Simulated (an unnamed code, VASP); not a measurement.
## Zn: VASP beside the unnamed code

```
Zn
1.0
     2.58485    0.00000    0.00000
    -1.29243    2.23855    0.00000
     0.00000    0.00000    4.94670
Zn
2
Direct
  0.33333 0.66667 0.25000
  0.66667 0.33333 0.75000
```

Change from the starting cell: strain -0.030 along x and y, +0.000 along z, atoms carried along.

Alike in both runs: task single point; functional PBE; k mesh 24 × 24 × 10; occupations gaussian, width 0.15 eV; no spin polarisation.

|  | VASP | unnamed code |
| --- | --- | --- |
| version | VASP 6.6.1 | unnamed code |
| potentials or method | VASP PAW PBE potentials, release 64 (Zn) | scalar-relativistic, plane waves, PAW |
| plane-wave cutoff (eV) | 520 | 420 |
| valence electrons in the cell | 24 | 24 |

```csv
,VASP,unnamed code,unnamed code less VASP
gap on the k mesh at the Fermi level (eV),none,none,-
pressure (GPa),6.9,5.8,-1.10
"traceless stress, the component that is largest in VASP (GPa)",-2.00,-1.81,+0.188
```

A gap of «none» marks a metal or a gap that the smearing closes.

How long it took:

|  | VASP | unnamed code |
| --- | --- | --- |
| wall time | not given | 8.7 s |
| run on | 1 core | 1 thread |
| processor | Intel Xeon Platinum 8375C (Ice Lake) | Arm Neoverse V1 |
| launch command | `mpirun -np 1 vasp_std > vasp.out` | `dft run input.yaml --threads 1 --pin off --max-ram 2560MiB --backend cpu --events-out ev --progress --plain --runs-dir out` |

Each time is that of a single run on a shared host, so it is rough. A time includes anything else that the run computed. The unnamed code was a development build.
